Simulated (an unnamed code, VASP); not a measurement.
# One calculation of Al2GaP3, two programs

INCAR

```
SYSTEM = Al2GaP3
  ALGO = Normal
  EDIFF = 1E-6
  ENCUT = 520
  GGA = PE
  ISIF = 2
  ISMEAR = -1
  LASPH = .True.
  LCHARG = .False.
  LREAL = .False.
  LWAVE = .False.
  NBANDS = 26
  NELM = 60
  PREC = Accurate
  SIGMA = 0.02
```

KPOINTS

```
k-points
0
Gamma
  12 12 4
  0 0 0
```

Contents of POSCAR:

```
Al2GaP3
1.0
    3.8683053872      0.0000000000      0.0000000000
   -1.9341526936      3.3500507349      0.0000000000
    0.0000000000      0.0000000000      9.4738387529
Al Ga P
2 1 3
Direct
    0.0000000000      0.0000000000      0.0001897726
    0.6666666667      0.3333333333      0.6661207214
    0.3333333333      0.6666666667      0.3335090937
    0.6666666667      0.3333333333      0.9167540548
    0.3333333333      0.6666666667      0.5832435781
    0.0000000000      0.0000000000      0.2501827795
```

Input for the unnamed code:

```yaml
crystal:
  lattice:
    - [3.8683053872, 0.0, 0.0]
    - [-1.9341526936, 3.3500507349, 0.0]
    - [0.0, 0.0, 9.4738387529]
  atoms:
    - { symbol: Al, position: [0.0, 0.0, 0.0001897726] }
    - { symbol: Al, position: [0.6666666667, 0.3333333333, 0.6661207214] }
    - { symbol: Ga, position: [0.3333333333, 0.6666666667, 0.3335090937] }
    - { symbol: P, position: [0.6666666667, 0.3333333333, 0.9167540548] }
    - { symbol: P, position: [0.3333333333, 0.6666666667, 0.5832435781] }
    - { symbol: P, position: [0.0, 0.0, 0.2501827795] }
kpoints:
  mp_grid: { grid: [12, 12, 4] }
  band_path:
    path:
      - [[0.0, 0.0, 0.0], [0.5, 9.481341070408e-18, -2.24410035241e-34], [0.3333333333333, 0.3333333333333, -1.123673019304e-33], [0.0, 0.0, 0.0], [-1.712334347342e-51, -1.872992058058e-50, 0.5], [0.5, 9.481341070408e-18, 0.5], [0.3333333333333, 0.3333333333333, 0.5], [-1.712334347342e-51, -1.872992058058e-50, 0.5]]
      - [[0.5, 9.481341070408e-18, 0.5], [0.5, 9.481341070408e-18, -2.24410035241e-34]]
      - [[0.3333333333333, 0.3333333333333, 0.5], [0.3333333333333, 0.3333333333333, -1.123673019304e-33]]
    npoints: 10
hamiltonian:
  xc: pbe
scf:
  occupations: { method: fermi_dirac, width: 0.02 }
  n_extra_bands: 5
output:
  forces: true
  stress: true
  eigenvalues: true
```

Alike in both runs: task single point; functional PBE; k mesh 12 × 12 × 4; occupations fermi-dirac, width 0.02 eV; no spin polarisation.

```csv
,VASP,unnamed code
version,VASP 6.6.1,unnamed code
potentials or method,"VASP PAW PBE potentials, release 64 (Al, Ga_d, P)","plane waves, PAW"
plane-wave cutoff (eV),520,420
valence electrons in the cell,34,34
```

VASP gave:

* gap on the k mesh at the Fermi level (eV): 1.57
* pressure (GPa): 1.6
* rms of the force components (eV/Å): 0.023

Q: Estimate the unnamed code's values.

A: gap on the k mesh at the Fermi level (eV): 1.57; pressure (GPa): 1.7; rms of the force components (eV/Å): 0.022.

Atom by atom the forces differ by 0.002 eV/Å (rms over components).

Cost of the runs:

|  | unnamed code | VASP |
| --- | --- | --- |
| wall time | 9 s | not given |
| run on | 4 threads | 1 core |
| processor | Arm Neoverse V1 | Intel Xeon Platinum 8259CL (Skylake/Cascade Lake) |
| launch command | `dft run input.yaml --threads 4 --pin off --max-ram 6451MiB --backend cpu --events-out ev --progress --plain --runs-dir out` | `mpirun -np 1 vasp_std > vasp.out` |

Each run was timed once on a shared host, so it is rough. A run may also have computed things that aren't shown. The unnamed code was a development build. These times show the scale of the cost.
